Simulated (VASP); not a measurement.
Set up this calculation in VASP 6.6.1, as the native input.

```yaml
Task: relaxation of cell and atoms
Functional: PBE
Potentials_or_basis: VASP PAW PBE potentials, release 64 (Ti_sv)
Cutoff: 600 eV
k_mesh: 18 × 18 × 10
Occupations: gaussian, width 0.1 eV
Spin: no spin polarisation
Dipole_correction: no
Further_INCAR_settings: ALGO = Fast; EDIFF = 1e-06; IBRION = 2; EDIFFG = -0.005; NSW = 100; ISIF = 3
```

The structure of Ti lies in POSCAR:

```
Ti
1.0
    2.9500000000      0.0000000000      0.0000000000
   -1.4750000000      2.5547749412      0.0000000000
    0.0000000000      0.0000000000      4.6800000000
Ti
2
Direct
    0.3333333333      0.6666666667      0.2500000000
    0.6666666667      0.3333333333      0.7500000000
```

The input as run:

INCAR

```
SYSTEM = Ti
PREC     = Accurate       ! precision mode
ENCUT    = 600            ! plane-wave cutoff, eV
EDIFF    = 1E-6           ! SCF threshold, eV
ISMEAR   = 0              ! smearing method
SIGMA    = 0.1            ! smearing width, eV
LREAL    = .FALSE.        ! projectors in reciprocal space
LASPH    = .TRUE.         ! aspherical terms in the spheres
NELM     = 100            ! most SCF steps
ALGO     = Fast           ! electronic algorithm
ISIF     = 3              ! what is computed and relaxed
LWAVE    = .FALSE.        ! write WAVECAR
LCHARG   = .FALSE.        ! write CHGCAR
GGA      = PE             ! functional
IBRION   = 2              ! ionic algorithm
NSW      = 100            ! ionic steps
EDIFFG   = -0.005         ! ionic threshold
```

KPOINTS

```
regular mesh
0
G
  18 18 10
  0 0 0
```

Potentials or basis: VASP PAW PBE potentials, release 64 (Ti_sv).

Run with:

```sh
$ cat potpaw_PBE.64/Ti_sv/POTCAR > POTCAR
$ mpirun -np 1 vasp_std > vasp.out
```

Results of the run:

```
Relaxed volume                        : 17.35 Å³/atom
Relaxed cell                          : a = 2.937 Å, b = 2.937 Å, c = 4.645 Å, α = 90.00°, β = 90.00°, γ = 120.00°
Space group after relaxing (to 0.1 Å) : P6_3/mmc (No. 194)
Energy gained by relaxing             : 1.7 meV/atom
Ionic steps                           : 6
Pressure after relaxing               : 0.0 GPa
Band gap on the k mesh                : zero (bands 12 and 13 overlap by 1.10 eV)
```

Wall time 6.6 min on 1 thread of Intel(R) Xeon(R) 6975P-C (Granite Rapids), on a shared host, peak memory 0.29 GiB.
